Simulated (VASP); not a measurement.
## Cu5Os2RuRh8: single point with PBE

The system is Cu5Os2RuRh8.

```
Cu Ru Rh Os
1.0
    -3.76756    3.76032   -3.77179
     3.78759    3.79084    3.78227
     3.79360   -3.77080   -3.80831
Cu Ru Rh Os
5 1 8 2
Direct
  0.00239 0.25368 0.75578
  0.74642 0.99930 0.24923
  0.00405 0.00267 0.00418
  0.24528 0.50018 0.24544
  0.25279 0.75044 0.00489
  0.50459 0.49262 0.00024
  0.25187 0.00335 0.75342
  0.50012 0.99768 0.49783
  0.74659 0.49769 0.75176
  0.49761 0.74683 0.75137
  0.99889 0.49011 0.49768
  0.74819 0.75074 0.50392
  0.99691 0.75581 0.25431
  0.74804 0.24643 0.00006
  0.25794 0.25438 0.50490
  0.50311 0.26757 0.26160
```

```yaml
Program: VASP 6.6.1
Task: single point
Functional: PBE
Potentials_or_basis: VASP PAW PBE potentials, release 64 (Cu, Ru_pv, Rh_pv, Os)
Cutoff: 520 eV
k_mesh: 3 × 3 × 3
Occupations: gaussian, width 0.1 eV
Spin: no spin polarisation
Dipole_correction: no
Further_INCAR_settings: LREAL = Auto; ALGO = Fast; EDIFF = 1e-06; NBANDS = 116; ISYM = 0
```

The pressure is 0.2 GPa. The largest force is 0.039 eV/Å and the band gap on the k mesh is zero (an odd number of electrons rules out a gap without spin polarisation).

Forces on the atoms (eV/Å):
```
Cu   0.020 -0.003 -0.013
Cu  -0.017 -0.011  0.010
Cu  -0.010 -0.011  0.006
Cu   0.001  0.006  0.013
Cu  -0.006 -0.006  0.000
Ru  -0.014  0.014 -0.006
Rh  -0.016  0.001  0.011
Rh   0.019 -0.001 -0.034
Rh   0.009 -0.011  0.004
Rh  -0.014 -0.002  0.019
Rh   0.010  0.024 -0.007
Rh   0.017  0.025  0.000
Rh   0.001 -0.018 -0.007
Rh  -0.004 -0.003  0.015
Os  -0.013  0.029 -0.012
Os   0.017 -0.032  0.001
```

Levels at points of the mesh, in eV from the Fermi level:
```
           k point  band 99  band 100  band 101  band 102  band 103  band 104  band 105  band 106
(0.00, 0.00, 0.00)    -0.82     -0.24      0.06      0.26      0.30      0.49      0.58      0.74
```

Wall time 19 min on 1 thread of Intel(R) Xeon(R) 6975P-C (Granite Rapids) (shared host), peak memory 0.52 GiB.

Caveat: the k points lie up to 0.39 Å⁻¹ apart, too coarse for converged energies and pressures of a metal; spin-orbit coupling is left out, which moves the levels of the heavy elements.
